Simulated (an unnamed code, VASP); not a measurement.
# KCeO3 in VASP and in the unnamed code

```xyz
5
Lattice="4.4402 0.0000 0.0000 0.0000 4.4402 0.0000 0.0000 0.0000 4.4402" Properties=species:S:1:pos:R:3 pbc="T T T"
K     0.0000    0.0000    0.0000
Ce    2.2201    2.2201    2.2201
O     2.2201    2.2201    0.0000
O     0.0000    2.2201    2.2201
O     2.2201    0.0000    2.2201
```

Alike in both runs: task single point; functional r2SCAN; k mesh 5 × 5 × 5; no spin polarisation.

|  | VASP | unnamed code |
| --- | --- | --- |
| version | VASP 6.6.1 | unnamed code |
| potentials or method | VASP PAW PBE potentials, release 64 (K_sv, Ce, O) | PAW plane waves |
| plane-wave cutoff (eV) | 800 | 500 |
| occupations | fermi-dirac, width 0.1 eV | fermi-dirac |
| valence electrons in the cell | 39 | 39 |

```csv
,VASP,unnamed code,unnamed code less VASP
pressure (GPa),-3.1,-3.2,-0.12
```

VASP's potentials were made for PBE, not for r2SCAN.

Spin-orbit coupling is off throughout.
